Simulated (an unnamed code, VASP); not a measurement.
## BP: VASP beside the unnamed code

```xyz
2
Lattice="3.2056 0.0000 0.0000 -1.6028 2.7762 0.0000 0.0000 0.0000 18.2000" Properties=species:S:1:pos:R:3 pbc="T T T"
B     0.0000    0.0000   10.9736
P     1.6028    0.9254   10.9667
```

Alike in both runs: task single point; functional PBE; dispersion D3(BJ); k mesh 12 × 12 × 1; occupations gaussian, width 0.04 eV; no spin polarisation.

```csv
,VASP,unnamed code
version,VASP 6.6.1,unnamed code
potentials or method,"VASP PAW PBE potentials, release 64 (B, P), cutoff 420 eV","scalar-relativistic, plane waves, PAW"
valence electrons in the cell,8,8
```

```tsv
	VASP	unnamed code	unnamed code less VASP
gap on the k mesh at the Fermi level (eV)	0.90	0.89	-0.013
least direct gap on the mesh (eV)	0.90	0.89	-0.013
rms of the force components (eV/Å)	0.010	0.011	+0.0001
```

Atom by atom the forces differ by 0.000 eV/Å (rms over components). The unnamed code's warnings: xc potential rough in thin density.

Cost of the runs:

|  | VASP | unnamed code |
| --- | --- | --- |
| wall time | not given | 1.6 s |
| run on | 1 core | 2 threads |
| processor | Intel Xeon Platinum 8259CL (Skylake/Cascade Lake) | Intel Xeon 6975P-C (Granite Rapids) |
| launch command | `mpirun -np 1 vasp_std > vasp.out` | `dft run input.yaml --threads 2 --pin off --max-ram 5120MiB --backend cpu --events-out ev --progress --plain --runs-dir out` |

Each run was timed once on a shared host, so it is rough. A run may also have computed things that aren't shown. The unnamed code was a development build. These times show the scale of the cost.
